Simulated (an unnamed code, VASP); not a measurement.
Two plane-wave programs on CuO2

INCAR

```
SYSTEM = CuO2
PREC = Accurate
ENCUT = 600
EDIFF = 1E-6
ISMEAR = 0
SIGMA = 0.1
LREAL = .False.
LASPH = .True.
NELM = 200
ALGO = Normal
ISIF = 2
LWAVE = .False.
LCHARG = .True.
ISPIN = 2
MAGMOM = 0 1 1
LORBIT = 11
LMAXMIX = 4
GGA = PS
LELF = .True.
LVHAR = .True.
NBANDS = 22
GGA_COMPAT = .False.
```

KPOINTS

```
regular mesh
0
Gamma
  8 4 4
  0 0 0
```

File POSCAR:

```
CuO2
1.0
    2.4212910000      0.0000000000      0.0000000000
    0.0000000000      6.4459520000      0.0000000000
    0.0000000000      0.0000000000      7.0670430000
Cu O
1 2
Direct
    0.0000000000      0.5000000000      0.0000000000
    0.0000000000      0.5000000000      0.4124350000
    0.0000000000      0.5000000000      0.5875650000
```

Input for the unnamed code:

```yaml
crystal:
  lattice:
    - [2.421291, 0.0, 0.0]
    - [0.0, 6.445952, 0.0]
    - [0.0, 0.0, 7.067043]
  atoms:
    - { symbol: Cu, position: [0.0, 0.5, 0.0] }
    - { symbol: O, position: [0.0, 0.5, 0.412435], spin: 1.0 }
    - { symbol: O, position: [0.0, 0.5, 0.587565], spin: 1.0 }
basis:
  ecutwfc: 420
kpoints:
  mp_grid: { grid: [8, 4, 4] }
hamiltonian:
  xc: pbesol
scf:
  occupations: { method: gaussian, width: 0.1 }
output:
  forces: true
  stress: true
  eigenvalues: true
  populations: true
magnetization:
  spin_polarized: true
```

Alike in both runs: task single point; functional PBEsol; k mesh 8 × 4 × 4; occupations gaussian, width 0.1 eV; collinear spin.

|  | VASP | unnamed code |
| --- | --- | --- |
| version | VASP 6.6.1 | unnamed code |
| potentials or method | VASP PAW PBE potentials, release 64 (Cu, O) | scalar-relativistic, plane waves, PAW |
| plane-wave cutoff (eV) | 600 | 420 |
| valence electrons in the cell | 23 | 31 |

VASP gave:

```
gap on the k mesh at the Fermi level (eV)                     : none
pressure (GPa)                                                : -1.1
traceless stress, the component that is largest in VASP (GPa) : -1.19
rms of the force components (eV/Å)                            : 0.090
net moment per atom (μB)                                      : 0.36
size of the moment on the site where the two differ most (μB) : 0.46
```

Which values does the unnamed code return?

gap on the k mesh at the Fermi level (eV): none; pressure (GPa): -1.6; traceless stress, the component that is largest in VASP (GPa): -0.64; rms of the force components (eV/Å): 0.599; net moment per atom (μB): 0.36; size of the moment on the site where the two differ most (μB): 0.33.

VASP's potentials were made for PBE, not for PBEsol. Site moments also hang on the region over which each program counts them. Atom by atom the forces differ by 0.509 eV/Å (rms over components). A gap of «none» marks a metal or a gap that the smearing closes. One of these differences is far larger than is usual between the two programs; its cause wasn't traced. VASP's potentials hold 23 valence electrons a cell and the unnamed code's 31, so a difference there can come from the potentials and not from the codes.

Noted on VASP's run: the standard files for N, O and F lose accuracy on very short bonds.

Cost of the runs:

|  | unnamed code | VASP |
| --- | --- | --- |
| wall time | 42 s | not given |
| run on | 1 thread | 1 core |
| processor | Intel Xeon at 2.5 GHz (Skylake/Cascade Lake) | AMD EPYC 9755 |
| launch command | `dft run input.yaml --threads 1 --pin off --max-ram 2560MiB --backend cpu --events-out ev --progress --plain --runs-dir out` | `mpirun -np 1 vasp_std > vasp.out` |

Each run was timed once on a host shared with other jobs, which can slow it. A run may also have computed things that aren't shown. The unnamed code was a development build.
